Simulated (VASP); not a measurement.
# NaP2 (P-1) in VASP: single point with PBE+D3(BJ)

Aim: the single point of NaP2 with PBE+D3(BJ).

All numbers are computed with VASP 6.6.1; they aren't measurements. Logs are shortened: lines on timing, memory, paths and dates and some standing lists are left out, and cuts for length are marked.

### 1 The cell of the first run

The typed cell holds 6 atoms: a = 3.257 Å, b = 5.603 Å, c = 6.882 Å, α = 98.20°, β = 90.49°, γ = 106.47°.

### 2 Single point, PBE+D3(BJ) (19.84 Å³/atom)

Contents of INCAR:

```
PREC = Accurate
ENCUT = 520
EDIFF = 1E-6
ISMEAR = 0
SIGMA = 0.02
LREAL = False
LASPH = True
NELM = 60
ALGO = Normal
ISIF = 2
LWAVE = False
LCHARG = False
GGA = PE
IVDW = 12
NBANDS = 26
```

Contents of KPOINTS:

```
Automatic mesh
0
Gamma
  8 6 4
```

Contents of POSCAR:

```
NaP2
1.0
    3.2558113970     -0.0572370287      0.0729113199
   -1.4942115979      5.3998521168     -0.0135019807
   -0.2292197798     -1.0648183445      6.7957493891
Na P
2 4
Direct
    0.1397807908      0.7834394268      0.1663846947
    0.8602192092      0.2165605732      0.8336153053
    0.5930095903      0.6809023439      0.7838866014
    0.9006566727      0.2985401331      0.4283130411
    0.4069904097      0.3190976561      0.2161133986
    0.0993433273      0.7014598669      0.5716869589
```

Potentials or basis: VASP PAW PBE potentials, release 64 (Na_pv, P).

Launch:

```sh
$ cat potpaw_PBE.64/Na_pv/POTCAR potpaw_PBE.64/P/POTCAR > POTCAR
$ mpirun -np 1 vasp_std > vasp.out
```

OUTCAR:

```text
PREC = Accurate
   ENCUT = 520
   EDIFF = 1E-6
   ISMEAR = 0
   LREAL = False
   LASPH = True
   NELM = 60
   ISIF = 2
   GGA = PE
   IVDW = 12
 IVDW          = 12

 ion  position               nearest neighbor table
   1  0.140  0.783  0.166-   5 2.85
   2  0.860  0.217  0.834-   3 2.85
   3  0.593  0.681  0.784-   6 2.20   6 2.20   2 2.85
   4  0.901  0.299  0.428-   5 2.20   5 2.20   6 2.24
   5  0.407  0.319  0.216-   4 2.20   4 2.20   1 2.85
   6  0.099  0.701  0.572-   3 2.20   3 2.20   4 2.24

  LATTYP: Found a triclinic cell.
 ALAT       =     3.2571306377
 B/A-ratio  =     2.2213817373
 C/A-ratio  =     2.8921430984
 COS(alpha) =     0.0045589459
 COS(beta)  =     0.5166799606
 COS(gamma) =     0.6697593141

  Lattice vectors:

 A1 = (  -3.2558113970,   0.0572370287,  -0.0729113199)
 A2 = (  -4.7500229949,   5.4570891455,  -0.0864133006)
 A3 = (  -4.7881914163,  -4.2205597149,  -6.9280700482)

Analysis of symmetry for initial positions (statically):
=====================================================================
 Subroutine PRICEL returns:
 Original cell was already a primitive cell.

 Routine SETGRP: Setting up the symmetry group for a
 triclinic supercell.

 Subroutine GETGRP returns: Found  2 space group operations
 (whereof  2 operations were pure point group operations)
 out of a pool of  2 trial point group operations.

The static configuration has the point symmetry S_2 .

Analysis of symmetry for dynamics (positions and initial velocities):
=====================================================================
 Subroutine PRICEL returns:
 Original cell was already a primitive cell.

 Routine SETGRP: Setting up the symmetry group for a
 triclinic supercell.

 Subroutine GETGRP returns: Found  2 space group operations
 (whereof  2 operations were pure point group operations)
 out of a pool of  2 trial point group operations.

The dynamic configuration has the point symmetry S_2 .

 Subroutine INISYM returns: Found  2 space group operations
 (whereof  2 operations are pure point group operations),
 and found     1 'primitive' translations

----------------------------------------------------------------------------------------

                                     Primitive cell

  volume of cell :     119.0535

  direct lattice vectors                    reciprocal lattice vectors
     3.255811397 -0.057237029  0.072911320     0.308110876  0.085317830  0.023760896
    -1.494211598  5.399852117 -0.013501981     0.002615054  0.185986966  0.029230294
    -0.229219780 -1.064818344  6.795749389    -0.003300513 -0.000545848  0.146953952

  length of vectors
     3.257130638  5.602789795  6.882484259     0.320586999  0.188288077  0.146992025

  position of ions in fractional coordinates (direct lattice)
     0.139780791  0.783439427  0.166384695
     0.860219209  0.216560573  0.833615305
     0.593009590  0.680902344  0.783886601
     0.900656673  0.298540133  0.428313041
     0.406990410  0.319097656  0.216113399
     0.099343327  0.701459867  0.571686959

  ion indices of the primitive-cell ions
   primitive index   ion index
                 1           1
                 2           2
                 3           3
                 4           4
                 5           5
                 6           6

----------------------------------------------------------------------------------------

 KPOINTS: Automatic mesh

Automatic generation of k-mesh.
 Grid dimensions read from file:
 generate k-points for:    8    6    4

 Generating k-lattice:

  Cartesian coordinates                     Fractional coordinates (reciprocal lattice)
     0.038513859  0.010664729  0.002970112     0.125000000 -0.000000000  0.000000000
     0.000435842  0.030997828  0.004871716    -0.000000000  0.166666667 -0.000000000
    -0.000825128 -0.000136462  0.036738488     0.000000000  0.000000000  0.250000000

  Length of vectors
     0.040073375  0.031381346  0.036748006

  Shift w.r.t. Gamma in fractional coordinates (k-lattice)
     0.000000000  0.000000000  0.000000000

 Subroutine IBZKPT returns following result:
 ===========================================

 Found    100 irreducible k-points:

 Following reciprocal coordinates:
            Coordinates               Weight
  0.000000  0.000000  0.000000      1.000000
  0.125000 -0.000000  0.000000      2.000000
  0.250000 -0.000000  0.000000      2.000000
  0.375000  0.000000  0.000000      2.000000
  0.500000 -0.000000  0.000000      1.000000
  0.000000  0.166667  0.000000      2.000000
[... 16 lines left out ...]
  0.125000  0.500000 -0.000000      2.000000
  0.250000  0.500000 -0.000000      2.000000
 [... further k-points ...]
   k-points           NKPTS =    100   k-points in BZ     NKDIM =    100   number of bands    NBANDS=     26
   number of dos      NEDOS =    301   number of ions     NIONS =      6
   total plane-waves  NPLWV =  54432
   dimension x,y,z NGX =    24 NGY =   42 NGZ =   54
   dimension x,y,z NGXF=    48 NGYF=   84 NGZF=  108
   ions per type =               2   4
   NGX,Y,Z   is equivalent  to a cutoff of  12.25, 12.46, 13.04 a.u.
   NGXF,Y,Z  is equivalent  to a cutoff of  24.50, 24.92, 26.09 a.u.
 SYSTEM =  unknown system
   PREC   = accura    normal or accurate (medium, high low for compatibility)
   ISTART =      0    job   : 0-new  1-cont  2-samecut
   ICHARG =      2    charge: 1-file 2-atom 10-const
   ISPIN  =      1    spin polarized calculation?
   LNONCOLLINEAR =      F non collinear calculations
   LSORBIT =      F    spin-orbit coupling
   LASPH  =      T    aspherical Exc in radial PAW
   ENCUT  =  520.0 eV  38.22 Ry    6.18 a.u.   6.06 10.42 12.80*2*pi/ulx,y,z
   NELM   =     60;   NELMIN=  2; NELMDL= -5     # of ELM steps
   EDIFF  = 0.1E-05   stopping-criterion for ELM
   LREAL  =      F    real-space projection
   EDIFFG = 0.1E-04   stopping-criterion for IOM
   NSW    =      0    number of steps for IOM
   IBRION =     -1    ionic relax: 0-MD 1-quasi-New 2-CG
   NFREE  =      0    steps in history (QN), initial steepest desc. (CG)
   ISIF   =      2    stress and relaxation
   ISYM   =      2    0-nonsym 1-usesym 2-fastsym
   POTIM  = 0.5000    time-step for ionic-motion
   TEBEG  =    0.0;   TEEND  =   0.0 temperature during run
   PSTRESS=    0.0 pullay stress
   NELECT =      34.0000    total number of electrons
   NUPDOWN=      -1.0000    fix difference up-down
   EMIN   =  10.00;   EMAX   =-10.00  energy-range for DOS
   EFERMI =   0.00;   METHOD = LEGACY
   ISMEAR =     0;   SIGMA  =   0.02  broadening in eV -4-tet -1-fermi 0-gaus
   EFERMI_NEDOS =   21; number of points for ismear=-14 and -15
   IALGO  =     38    algorithm
   IMIX   =      4    mixing-type and parameters
     AMIX     =   0.40;   BMIX     =  1.00
     AMIX_MAG =   1.60;   BMIX_MAG =  1.00
  volume/ion in A,a.u.               =      19.84       133.90
  Fermi-wavevector in a.u.,A,eV,Ry     =   1.078087  2.037289 15.813664  1.162272
  Thomas-Fermi vector in A             =   2.214016
   LORBIT       =      0    0 simple, 1 ext, 2 COOP (PROOUT), +10 PAW based schemes
   GGA     = PE    functional components
   LHFCALC =     F    Hartree Fock is set to
   AEXX    =    0.0000 exact exchange contribution
   IVDW    =    12    specifies the selected vdW correction
   LEPSILON=     F    determine dielectric tensor
   LRPA    =     F    only Hartree local field effects (RPA)
 non-spin polarized calculation
 Gauss-broadening in eV      SIGMA  =   0.02
  energy-cutoff  :      520.00
  volume of cell :      119.05
 maximum number of plane-waves:      3226
   NGX = 13   NGY = 21   NGZ = 25

 number of electron      33.9999986 magnetization

 Free energy of the ion-electron system (eV)
  ---------------------------------------------------
  ext. energy  EPLUGINS =         0.00000000
  ---------------------------------------------------
  free energy    TOTEN  =       -25.90251642 eV

  energy without entropy =      -25.90251642  energy(sigma->0) =      -25.90251642

 E-fermi :   4.5798     XC(G=0):  -9.1031

 val. band max:        4.4884316269   @ k =   0.0000   0.5000  -0.0000
 cond. band min:       5.2851113001   @ k =  -0.3750   0.1667  -0.0000
 fundamental gap:      0.7966796732
 Fermi energy:         4.5798432193

 k-point     1 :       0.0000    0.0000    0.0000
  band No.  band energies     occupation
      1     -19.6512      2.00000
      2     -19.6373      2.00000
      3     -19.6292      2.00000
      4     -19.6292      2.00000
      5     -19.6242      2.00000
      6     -19.6101      2.00000
[... 18 lines left out ...]
     25      10.5733      0.00000
     26      11.7214      0.00000

 k-point     2 :       0.1250   -0.0000    0.0000
  band No.  band energies     occupation
      1     -19.6499      2.00000
      2     -19.6403      2.00000
      3     -19.6394      2.00000
      4     -19.6361      2.00000
      5     -19.6223      2.00000
      6     -19.6093      2.00000
[... 18 lines left out ...]
     25      10.6431      0.00000
     26      10.8573      0.00000

 k-point     3 :       0.2500   -0.0000    0.0000
  band No.  band energies     occupation
      1     -19.6667      2.00000
      2     -19.6645      2.00000
      3     -19.6463      2.00000
      4     -19.6335      2.00000
      5     -19.6176      2.00000
      6     -19.6073      2.00000
[... 572 lines left out ...]
 k-point    23 :       0.1250    0.5000   -0.0000
  band No.  band energies     occupation
      1     -19.6508      2.00000
      2     -19.6415      2.00000
      3     -19.6395      2.00000
      4     -19.6379      2.00000
      5     -19.6176      2.00000
      6     -19.6126      2.00000
[... 18 lines left out ...]
     25       9.7301      0.00000
     26      10.9880      0.00000

 k-point    24 :       0.2500    0.5000   -0.0000
  band No.  band energies     occupation
      1     -19.6672      2.00000
      2     -19.6640      2.00000
      3     -19.6469      2.00000
      4     -19.6352      2.00000
      5     -19.6142      2.00000
      6     -19.6099      2.00000
[... 18 lines left out ...]
     25      10.0755      0.00000
     26      10.7673      0.00000

 [... further k-points ...]

------------------------ aborting loop because EDIFF is reached ----------------------------------------

 Edisp (eV)   -1.91968

 E8    (eV) :    -0.7908

  FORCE on cell =-STRESS in cart. coord.  units (eV):
  Direction    XX          YY          ZZ          XY          YZ          ZX
  --------------------------------------------------------------------------------------
  -------------------------------------------------------------------------------------
  Total       0.60282     0.67190     0.58176    -0.00520     0.01683     0.00832
  in kB       8.11252     9.04213     7.82917    -0.06998     0.22649     0.11199
  external pressure =        8.33 kB  Pullay stress =        0.00 kB

 VOLUME and BASIS-vectors are now :
 -----------------------------------------------------------------------------
  energy-cutoff  :      520.00
  volume of cell :      119.05
      direct lattice vectors                 reciprocal lattice vectors
     3.255811397 -0.057237029  0.072911320     0.308110876  0.085317830  0.023760896
    -1.494211598  5.399852117 -0.013501981     0.002615054  0.185986966  0.029230294
    -0.229219780 -1.064818344  6.795749389    -0.003300513 -0.000545848  0.146953952

 POSITION                                       TOTAL-FORCE (eV/Angst)
 -----------------------------------------------------------------------------------
     -0.75366      4.04529      1.13032         0.000308     -0.000425     -0.000701
      2.28604      0.23251      5.72484        -0.000308      0.000425      0.000701
      0.73363      2.80813      5.36114         0.002017      0.014106     -0.061676
      2.38811      1.10445      2.97235         0.001138      0.053449     -0.050097
      0.79875      1.46966      1.49402        -0.002017     -0.014106      0.061676
     -0.85573      3.17335      3.88281        -0.001138     -0.053449      0.050097
 -----------------------------------------------------------------------------------
    total drift:                               -0.000000      0.000000      0.000000

  FREE ENERGIE OF THE ION-ELECTRON SYSTEM (eV)
  ---------------------------------------------------
  free  energy   TOTEN  =       -27.8221962228 eV

  energy  without entropy=      -27.8221962228  energy(sigma->0) =      -27.82219622
```

It took 2.2 min on 1 thread of AMD EPYC 9R45 (Zen 5), shared host; peak memory 0.34 GiB.

What came out:

```
Free energy                : -27.8222 eV
Pressure                   : 0.8 GPa
Largest force              : 0.073 eV/Å
Band gap on the k mesh     : 0.80 eV (least direct gap 1.67 eV)
Dispersion energy per atom : -0.320 eV
```

Forces on the atoms (eV/Å):
```
Na   0.000  0.000 -0.001
Na   0.000  0.000  0.001
P    0.002  0.014 -0.062
P    0.001  0.053 -0.050
P   -0.002 -0.014  0.062
P   -0.001 -0.053  0.050
```

Stress tensor (GPa, compression positive):
```
 0.81 -0.01  0.01
-0.01  0.90  0.02
 0.01  0.02  0.78
```

Levels at points of the mesh, in eV from the valence-band top:
```
           k point  band 15  band 16  band 17  band 18  band 19  band 20
(0.00, 0.00, 0.00)    -1.92    -1.23    -1.01     1.72     1.84     2.47
(0.50, 0.00, 0.00)    -2.19    -1.70    -1.31     1.19     1.45     2.55
(0.00, 0.50, 0.00)    -1.42    -0.92     0.00     1.67     2.11     2.48
(0.50, 0.50, 0.00)    -2.15    -1.71    -1.32     1.22     1.47     2.54
(0.00, 0.00, 0.50)    -1.93    -1.60    -0.51     1.36     1.97     2.90
(0.50, 0.00, 0.50)    -2.17    -1.30    -1.04     1.13     2.23     2.36
(0.00, 0.50, 0.50)    -1.91    -1.90    -0.25     1.79     1.98     2.67
(0.50, 0.50, 0.50)    -2.11    -1.31    -1.06     1.11     2.26     2.31
```

A k mesh can miss the band edges.
